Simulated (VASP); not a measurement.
# BeCd2S3 (I-4m2) in VASP: single point with PBE

Aim: the single point of BeCd2S3 with PBE.

Program: VASP 6.6.1. These are calculated values, not measurements. Logs are shortened: lines on timing, memory, paths and dates and some standing lists are left out, and cuts for length are marked.

## Step 1: The cell of the first run

The structure is tetragonal, space group I-4m2 (No. 119). Conventional cell: a = 3.894 Å, b = 3.894 Å, c = 17.131 Å, α = 90.00°, β = 90.00°, γ = 90.00°. Be (site symmetry -4m2) has 4 S at 2.21 Å within 2.9 Å. Cd (site symmetry 2mm) has 4 S at 2.53 Å within 3.3 Å. S (site symmetry 2mm) has 2 Be at 2.21 Å and 2 Cd at 2.53 Å within 2.9 Å. S (site symmetry -4m2) has 4 Cd at 2.53 Å within 3.3 Å.

## Step 2: Single point, PBE

File INCAR:

```
SYSTEM = BeCd2S3
PREC = Accurate ; ENCUT = 600
EDIFF = 1E-6 ; ISMEAR = 0
SIGMA = 0.15 ; LREAL = .False.
LASPH = .True. ; NELM = 120
ALGO = Normal ; ISIF = 2
LWAVE = .False. ; LCHARG = .True.
GGA = PE ; LELF = .True.
LVHAR = .True. ; NBANDS = 31
GGA_COMPAT = .False.
```

File KPOINTS:

```
regular mesh
0
Gamma
  4 4 4
  0 0 0
```

File POSCAR:

```
BeCd2S3
1.0
   -1.9469214673      1.9469214673      8.5654405348
    1.9469214673     -1.9469214673      8.5654405348
    1.9469214673      1.9469214673     -8.5654405348
Be Cd S
1 2 3
Direct
    0.0000000000      0.0000000000      0.0000000000
    0.6555478475      0.6555478475      0.0000000000
    0.3444521525      0.3444521525      0.0000000000
    0.4390420805      0.9390420805      0.5000000000
    0.0609579195      0.5609579195      0.5000000000
    0.7500000000      0.2500000000      0.5000000000
```

Potentials or basis: VASP PAW PBE potentials, release 64 (Be, Cd, S).

Command:

```console
$ cat potpaw_PBE.64/Be/POTCAR potpaw_PBE.64/Cd/POTCAR potpaw_PBE.64/S/POTCAR > POTCAR
$ mpirun -np 1 vasp_std > vasp.out
```

OUTCAR:

```text
SYSTEM = BeCd2S3
   PREC = Accurate
   ENCUT = 600
   EDIFF = 1E-6
   ISMEAR = 0
   LREAL = .False.
   LASPH = .True.
   NELM = 120
   ISIF = 2
   GGA = PE

 ion  position               nearest neighbor table
   1  0.000  0.000  0.000-   5 2.21   4 2.21   5 2.21   4 2.21
   2  0.656  0.656  0.000-   6 2.53   6 2.53   5 2.53   5 2.53
   3  0.344  0.344  0.000-   6 2.53   6 2.53   4 2.53   4 2.53
   4  0.439  0.939  0.500-   1 2.21   1 2.21   3 2.53   3 2.53
   5  0.061  0.561  0.500-   1 2.21   1 2.21   2 2.53   2 2.53
   6  0.750  0.250  0.500-   3 2.53   2 2.53   3 2.53   2 2.53

  LATTYP: Found a body centered tetragonal cell.
 ALAT       =     3.8938429346
 C/A-ratio  =     4.3994792182

  Lattice vectors:

 A1 = (  -1.9469214673,   1.9469214673,   8.5654405348)
 A2 = (   1.9469214673,  -1.9469214673,   8.5654405348)
 A3 = (   1.9469214673,   1.9469214673,  -8.5654405348)

Analysis of symmetry for initial positions (statically):
=====================================================================
 Subroutine PRICEL returns:
 Original cell was already a primitive cell.

 Routine SETGRP: Setting up the symmetry group for a
 body centered tetragonal supercell.

 Subroutine GETGRP returns: Found  8 space group operations
 (whereof  8 operations were pure point group operations)
 out of a pool of 16 trial point group operations.

The static configuration has the point symmetry D_2d.

Analysis of symmetry for dynamics (positions and initial velocities):
=====================================================================
 Subroutine PRICEL returns:
 Original cell was already a primitive cell.

 Routine SETGRP: Setting up the symmetry group for a
 body centered tetragonal supercell.

 Subroutine GETGRP returns: Found  8 space group operations
 (whereof  8 operations were pure point group operations)
 out of a pool of 16 trial point group operations.

The dynamic configuration has the point symmetry D_2d.

 Subroutine INISYM returns: Found  8 space group operations
 (whereof  8 operations are pure point group operations),
 and found     1 'primitive' translations

----------------------------------------------------------------------------------------

                                     Primitive cell

  volume of cell :     129.8693

  direct lattice vectors                    reciprocal lattice vectors
    -1.946921467  1.946921467  8.565440535     0.000000000  0.256815700  0.058374114
     1.946921467 -1.946921467  8.565440535     0.256815700  0.000000000  0.058374114
     1.946921467  1.946921467 -8.565440535     0.256815700  0.256815700  0.000000000

  length of vectors
     8.997098308  8.997098308  8.997098308     0.263366363  0.263366363  0.363192246

  position of ions in fractional coordinates (direct lattice)
     0.000000000  0.000000000  0.000000000
     0.655547848  0.655547848  0.000000000
     0.344452152  0.344452152  0.000000000
     0.439042081  0.939042081  0.500000000
     0.060957919  0.560957919  0.500000000
     0.750000000  0.250000000  0.500000000

  ion indices of the primitive-cell ions
   primitive index   ion index
                 1           1
                 2           2
                 3           3
                 4           4
                 5           5
                 6           6

----------------------------------------------------------------------------------------

 KPOINTS: regular mesh

Automatic generation of k-mesh.
 Grid dimensions read from file:
 generate k-points for:    4    4    4

 Generating k-lattice:

  Cartesian coordinates                     Fractional coordinates (reciprocal lattice)
     0.000000000  0.064203925  0.014593528     0.250000000 -0.000000000  0.000000000
     0.064203925  0.000000000  0.014593528    -0.000000000  0.250000000  0.000000000
     0.064203925  0.064203925  0.000000000     0.000000000  0.000000000  0.250000000

  Length of vectors
     0.065841591  0.065841591  0.090798062

  Shift w.r.t. Gamma in fractional coordinates (k-lattice)
     0.000000000  0.000000000  0.000000000

 Subroutine IBZKPT returns following result:
 ===========================================

 Found     13 irreducible k-points:

 Following reciprocal coordinates:
            Coordinates               Weight
  0.000000  0.000000  0.000000      1.000000
  0.250000  0.000000  0.000000      8.000000
  0.500000  0.000000  0.000000      4.000000
  0.250000  0.250000  0.000000      8.000000
  0.500000  0.250000 -0.000000     16.000000
 -0.250000  0.250000  0.000000      4.000000
  0.500000  0.500000  0.000000      2.000000
  0.250000  0.250000  0.250000      2.000000
 -0.250000  0.250000  0.250000      4.000000
  0.500000  0.500000  0.250000      4.000000
 -0.250000  0.500000  0.250000      8.000000
 -0.250000 -0.250000  0.250000      2.000000
  0.500000  0.500000  0.500000      1.000000
   k-points           NKPTS =     13   k-points in BZ     NKDIM =     13   number of bands    NBANDS=     31
   number of dos      NEDOS =    301   number of ions     NIONS =      6
   total plane-waves  NPLWV = 373248
   dimension x,y,z NGX =    72 NGY =   72 NGZ =   72
   dimension x,y,z NGXF=   144 NGYF=  144 NGZF=  144
   ions per type =               1   2   3
   NGX,Y,Z   is equivalent  to a cutoff of  13.30, 13.30, 13.30 a.u.
   NGXF,Y,Z  is equivalent  to a cutoff of  26.61, 26.61, 26.61 a.u.
 SYSTEM =  BeCd2S3
   PREC   = accura    normal or accurate (medium, high low for compatibility)
   ISTART =      0    job   : 0-new  1-cont  2-samecut
   ICHARG =      2    charge: 1-file 2-atom 10-const
   ISPIN  =      1    spin polarized calculation?
   LNONCOLLINEAR =      F non collinear calculations
   LSORBIT =      F    spin-orbit coupling
   LASPH  =      T    aspherical Exc in radial PAW
   ENCUT  =  600.0 eV  44.10 Ry    6.64 a.u.  17.97 17.97 17.97*2*pi/ulx,y,z
   NELM   =    120;   NELMIN=  2; NELMDL= -5     # of ELM steps
   EDIFF  = 0.1E-05   stopping-criterion for ELM
   LREAL  =      F    real-space projection
   EDIFFG = 0.1E-04   stopping-criterion for IOM
   NSW    =      0    number of steps for IOM
   IBRION =     -1    ionic relax: 0-MD 1-quasi-New 2-CG
   NFREE  =      0    steps in history (QN), initial steepest desc. (CG)
   ISIF   =      2    stress and relaxation
   ISYM   =      2    0-nonsym 1-usesym 2-fastsym
   POTIM  = 0.5000    time-step for ionic-motion
   TEBEG  =    0.0;   TEEND  =   0.0 temperature during run
   PSTRESS=    0.0 pullay stress
   NELECT =      44.0000    total number of electrons
   NUPDOWN=      -1.0000    fix difference up-down
   EMIN   =  10.00;   EMAX   =-10.00  energy-range for DOS
   EFERMI =   0.00;   METHOD = LEGACY
   ISMEAR =     0;   SIGMA  =   0.15  broadening in eV -4-tet -1-fermi 0-gaus
   EFERMI_NEDOS =   21; number of points for ismear=-14 and -15
   IALGO  =     38    algorithm
   IMIX   =      4    mixing-type and parameters
     AMIX     =   0.40;   BMIX     =  1.00
     AMIX_MAG =   1.60;   BMIX_MAG =  1.00
  volume/ion in A,a.u.               =      21.64       146.07
  Fermi-wavevector in a.u.,A,eV,Ry     =   1.141275  2.156697 17.721697  1.302508
  Thomas-Fermi vector in A             =   2.277975
   LORBIT       =      0    0 simple, 1 ext, 2 COOP (PROOUT), +10 PAW based schemes
   GGA     = PE    functional components
   LHFCALC =     F    Hartree Fock is set to
   AEXX    =    0.0000 exact exchange contribution
   IVDW    =     0    specifies the selected vdW correction
   LEPSILON=     F    determine dielectric tensor
   LRPA    =     F    only Hartree local field effects (RPA)
 non-spin polarized calculation
 Gauss-broadening in eV      SIGMA  =   0.15
  energy-cutoff  :      600.00
  volume of cell :      129.87
 maximum number of plane-waves:      4350
   NGX = 35   NGY = 35   NGZ = 35

 number of electron      44.0000001 magnetization

 Free energy of the ion-electron system (eV)
  ---------------------------------------------------
  ext. energy  EPLUGINS =         0.00000000
  ---------------------------------------------------
  free energy    TOTEN  =       -21.71142206 eV

  energy without entropy =      -21.71142206  energy(sigma->0) =      -21.71142206

 E-fermi :   2.6976     XC(G=0):  -9.2608

 val. band max:        2.0279723135   @ k =   0.0000   0.0000   0.0000
 cond. band min:       3.6863976928   @ k =   0.0000   0.0000   0.0000
 fundamental gap:      1.6584253794
 Fermi energy:         2.6975720353

 k-point     1 :       0.0000    0.0000    0.0000
  band No.  band energies     occupation
      1     -10.8355      2.00000
      2     -10.0930      2.00000
      3      -9.7256      2.00000
      4      -5.7206      2.00000
      5      -5.6746      2.00000
      6      -5.6746      2.00000
[... 23 lines left out ...]
     30       8.3955      0.00000
     31       9.6824      0.00000

 k-point     2 :       0.2500    0.0000    0.0000
  band No.  band energies     occupation
      1     -10.5782      2.00000
      2     -10.0232      2.00000
      3      -9.7512      2.00000
      4      -5.7237      2.00000
      5      -5.6758      2.00000
      6      -5.6493      2.00000
[... 23 lines left out ...]
     30       8.7809      0.00000
     31       9.3178      0.00000

 k-point     3 :       0.5000    0.0000    0.0000
  band No.  band energies     occupation
      1     -10.0842      2.00000
      2     -10.0227      2.00000
      3      -9.9376      2.00000
      4      -5.7257      2.00000
      5      -5.6083      2.00000
      6      -5.5909      2.00000
[... 23 lines left out ...]
     30       9.1085      0.00000
     31       9.3083      0.00000

 k-point     4 :       0.2500    0.2500    0.0000
  band No.  band energies     occupation
      1     -10.3536      2.00000
      2      -9.9564      2.00000
      3      -9.7377      2.00000
      4      -5.6755      2.00000
      5      -5.6238      2.00000
      6      -5.5826      2.00000
[... 23 lines left out ...]
     30       9.1584      0.00000
     31       9.6605      0.00000

 k-point     5 :       0.5000    0.2500   -0.0000
  band No.  band energies     occupation
      1      -9.9589      2.00000
      2      -9.9230      2.00000
      3      -9.8502      2.00000
      4      -5.6698      2.00000
      5      -5.5488      2.00000
      6      -5.5331      2.00000
[... 23 lines left out ...]
     30       9.5026      0.00000
     31       9.9232      0.00000

 k-point     6 :      -0.2500    0.2500    0.0000
  band No.  band energies     occupation
      1     -10.3635      2.00000
      2      -9.9262      2.00000
      3      -9.7577      2.00000
      4      -5.6806      2.00000
      5      -5.6541      2.00000
      6      -5.5790      2.00000
[... 23 lines left out ...]
     30       9.5410      0.00000
     31      10.0809      0.00000

 k-point     7 :       0.5000    0.5000    0.0000
  band No.  band energies     occupation
      1      -9.8226      2.00000
      2      -9.8226      2.00000
      3      -9.7609      2.00000
      4      -5.6181      2.00000
      5      -5.5984      2.00000
      6      -5.5747      2.00000
[... 23 lines left out ...]
     30      10.1887      0.00000
     31      10.2151      0.00000

 k-point     8 :       0.2500    0.2500    0.2500
  band No.  band energies     occupation
      1      -9.8227      2.00000
      2      -9.8225      2.00000
      3      -9.7609      2.00000
      4      -5.6184      2.00000
      5      -5.5957      2.00000
      6      -5.5779      2.00000
[... 23 lines left out ...]
     30       9.8098      0.00000
     31      11.2191      0.00000

 k-point     9 :      -0.2500    0.2500    0.2500
  band No.  band energies     occupation
      1     -10.0842      2.00000
      2     -10.0227      2.00000
      3      -9.9376      2.00000
      4      -5.7253      2.00000
      5      -5.6083      2.00000
      6      -5.5936      2.00000
[... 23 lines left out ...]
     30       9.1749      0.00000
     31       9.2908      0.00000

 k-point    10 :       0.5000    0.5000    0.2500
  band No.  band energies     occupation
      1     -10.3428      2.00000
      2      -9.9834      2.00000
      3      -9.7218      2.00000
      4      -5.6704      2.00000
      5      -5.5863      2.00000
      6      -5.5572      2.00000
[... 23 lines left out ...]
     30       8.8386      0.00000
     31       9.3182      0.00000

 k-point    11 :      -0.2500    0.5000    0.2500
  band No.  band energies     occupation
      1     -10.5562      2.00000
      2     -10.0832      2.00000
      3      -9.7144      2.00000
      4      -5.7230      2.00000
      5      -5.6564      2.00000
      6      -5.6428      2.00000
[... 23 lines left out ...]
     30       8.9998      0.00000
     31       9.3837      0.00000

 k-point    12 :      -0.2500   -0.2500    0.2500
  band No.  band energies     occupation
      1     -10.8143      2.00000
      2     -10.1609      2.00000
      3      -9.6799      2.00000
      4      -5.7703      2.00000
      5      -5.6822      2.00000
      6      -5.6822      2.00000
[... 23 lines left out ...]
     30       8.4898      0.00000
     31       9.9519      0.00000

 k-point    13 :       0.5000    0.5000    0.5000
  band No.  band energies     occupation
      1     -10.7904      2.00000
      2     -10.2219      2.00000
      3      -9.6437      2.00000
      4      -5.8040      2.00000
      5      -5.6890      2.00000
      6      -5.6890      2.00000
[... 23 lines left out ...]
     30       8.8133      0.00000
     31       9.6852      0.00000

------------------------ aborting loop because EDIFF is reached ----------------------------------------

  FORCE on cell =-STRESS in cart. coord.  units (eV):
  Direction    XX          YY          ZZ          XY          YZ          ZX
  --------------------------------------------------------------------------------------
  -------------------------------------------------------------------------------------
  Total        0.0624324      0.0624324      0.6498268      0.0000000      0.0000000      0.0000000
  in kB        0.7702193      0.7702193      8.0168115      0.0000000      0.0000000      0.0000000
  external PRESSURE =       3.1857500 kB  Pullay stress =       0.0000000 kB

 VOLUME and BASIS-vectors are now :
 -----------------------------------------------------------------------------
  energy-cutoff  :      600.00
  volume of cell :      129.87
      direct lattice vectors                 reciprocal lattice vectors
    -1.946921467  1.946921467  8.565440535     0.000000000  0.256815700  0.058374114
     1.946921467 -1.946921467  8.565440535     0.256815700  0.000000000  0.058374114
     1.946921467  1.946921467 -8.565440535     0.256815700  0.256815700  0.000000000

 POSITION                                       TOTAL-FORCE (eV/Angst)
 -----------------------------------------------------------------------------------
      0.00000      0.00000      0.00000         0.000000     -0.000000     -0.000000
      0.00000      0.00000     11.23011        -0.000000      0.000000      0.068128
      0.00000      0.00000      5.90077        -0.000000      0.000000     -0.068128
      1.94692      0.00000      7.52118         0.000000     -0.000000      0.052509
      1.94692      0.00000      1.04426         0.000000     -0.000000     -0.052509
      0.00000      1.94692      4.28272         0.000000     -0.000000      0.000000
 -----------------------------------------------------------------------------------
    total drift:                               -0.000000      0.000000     -0.000000

  FREE ENERGIE OF THE ION-ELECTRON SYSTEM (eV)
  ---------------------------------------------------
  free  energy   TOTEN  =       -21.7114220624 eV

  energy  without entropy=      -21.7114220624  energy(sigma->0) =      -21.71142206
```

Run time: 8.5 min. Hardware: 1 thread of Intel Xeon 8259CL, shared host; peak memory 0.73 GiB.

What came out:

* Free energy: -21.7114 eV
* Pressure: 0.3 GPa
* Largest force: 0.068 eV/Å
* Band gap on the k mesh: 1.66 eV

Forces in eV/Å, atoms in the order of the input:
```
Be   0.000  0.000  0.000
Cd   0.000  0.000  0.068
Cd   0.000  0.000 -0.068
S    0.000  0.000  0.053
S    0.000  0.000 -0.053
S    0.000  0.000  0.000
```

Stress tensor (GPa, compression positive):
```
0.08 0.00 0.00
0.00 0.08 0.00
0.00 0.00 0.80
```

A k mesh can miss the band edges.
